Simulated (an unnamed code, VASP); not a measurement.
# GaN: VASP beside the unnamed code

The input INCAR:

```
SYSTEM = GaN
PREC = Accurate
ENCUT = 520
EDIFF = 1E-6
ISMEAR = 0
SIGMA = 0.05
LREAL = .FALSE.
LASPH = .TRUE.
NELM = 60
ALGO = Normal
ISIF = 2
LWAVE = .FALSE.
LCHARG = .TRUE.
GGA = PE
LELF = .TRUE.
LVHAR = .TRUE.
NBANDS = 16
```

KPOINTS

```
Automatic mesh
0
G
  10 10 10
  0 0 0
```

The input POSCAR:

```
GaN
1.0
    0.0000000000      2.2535006075      2.2535006075
    2.2535006075      0.0000000000      2.2535006075
    2.2535006075      2.2535006075      0.0000000000
Ga N
1 1
Direct
   -0.0384302272     -0.0384302272     -0.0384302272
    0.7500000000      0.7500000000      0.7500000000
```

Input for the unnamed code:

```yaml
crystal:
  lattice:
    - [0.0, 2.2535006075, 2.2535006075]
    - [2.2535006075, 0.0, 2.2535006075]
    - [2.2535006075, 2.2535006075, 0.0]
  atoms:
    - { symbol: Ga, position: [-0.0384302272, -0.0384302272, -0.0384302272] }
    - { symbol: "N", position: [0.75, 0.75, 0.75] }
basis:
  ecutwfc: 420
kpoints:
  mp_grid: { grid: [10, 10, 10] }
hamiltonian:
  xc: pbe
scf:
  occupations: { method: gaussian, width: 0.05 }
output:
  forces: true
  stress: true
  eigenvalues: true
```

Change from the starting cell: all Ga atoms moved +0.300 Å, as atom 1 towards its neighbour atom 2 (N) at 1.952 Å.

Alike in both runs: task single point; functional PBE; k mesh 10 × 10 × 10; occupations gaussian, width 0.05 eV; no spin polarisation.

|  | VASP | unnamed code |
| --- | --- | --- |
| version | VASP 6.6.1 | unnamed code |
| potentials or method | VASP PAW PBE potentials, release 64 (Ga_d, N), cutoff 520 eV | scalar-relativistic, plane waves, PAW |
| valence electrons in the cell | 18 | 18 |

```csv
,VASP,unnamed code,unnamed code less VASP
gap on the k mesh at the Fermi level (eV),1.46,1.46,0.000
least direct gap on the mesh (eV),1.46,1.46,0.000
pressure (GPa),19.4,19.9,+0.48
"traceless stress, the component that is largest in VASP (GPa)",22.29,22.98,+0.687
rms of the force components (eV/Å),4.461,4.566,+0.1046
```

Atom by atom the forces differ by 0.105 eV/Å (rms over components).

How long it took:

|  | VASP | unnamed code |
| --- | --- | --- |
| wall time | not given | 2.3 s |
| run on | 1 core | 1 thread |
| processor | Intel Xeon 6975P-C | Intel Xeon Platinum 8488C (Sapphire Rapids) |
| launch command | `mpirun -np 1 vasp_std > vasp.out` | `dft run input.yaml --threads 1 --pin off --max-ram 2560MiB --backend cpu --events-out ev --progress --plain --runs-dir out` |

Each time is that of a single run on a host shared with other jobs, which can slow it. A run may also have computed things that aren't shown. The unnamed code was a development build.
